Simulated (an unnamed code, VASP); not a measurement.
One calculation of Ag, two programs

```
Ag
1.0
     2.63770    0.00000    0.00000
    -1.31885    2.28431    0.00000
     0.00000    0.00000    4.50309
Ag
2
Direct
  0.33333 0.66667 0.25000
  0.66667 0.33333 0.75000
```

Change from the starting cell: strain -0.080 along x and y, -0.040 along z, atoms carried along.

Alike in both runs: task single point; functional PBEsol; k mesh 24 × 24 × 14; occupations gaussian, width 0.15 eV; no spin polarisation.

|  | VASP | unnamed code |
| --- | --- | --- |
| version | VASP 6.6.1 | unnamed code |
| potentials or method | VASP PAW PBE potentials, release 64 (Ag) | scalar-relativistic, plane waves, PAW |
| plane-wave cutoff (eV) | 520 | 420 |
| valence electrons in the cell | 22 | 38 |

The unnamed code gave:

```
gap on the k mesh at the Fermi level (eV)                     : none
pressure (GPa)                                                : 44.2
traceless stress, the component that is largest in VASP (GPa) : -8.08
```

Estimate VASP's values.

gap on the k mesh at the Fermi level (eV): none; pressure (GPa): 43.7; traceless stress, the component that is largest in VASP (GPa): -8.01.

VASP's potentials were made for PBE, not for PBEsol. A gap of «none» marks a metal or a gap that the smearing closes. Both programs put the cell under a high pressure, so it lies far from rest at this level. The functional is the same, so the differences come from potentials, cutoffs and numerics. VASP's potentials hold 22 valence electrons a cell and the unnamed code's 38, so a difference there can come from the potentials and not from the codes.

Cost of the runs:

|  | VASP | unnamed code |
| --- | --- | --- |
| wall time | not given | 6 s |
| run on | 1 core | 2 threads |
| processor | Intel Xeon Platinum 8259CL (Skylake/Cascade Lake) | Arm Neoverse V1 |
| launch command | `mpirun -np 1 vasp_std > vasp.out` | `dft run input.yaml --threads 2 --pin off --max-ram 5120MiB --backend cpu --events-out ev --progress --plain --runs-dir out` |

Each time is that of a single run on a shared host, so it is rough. A run may also have computed things that aren't shown. The unnamed code was a development build.
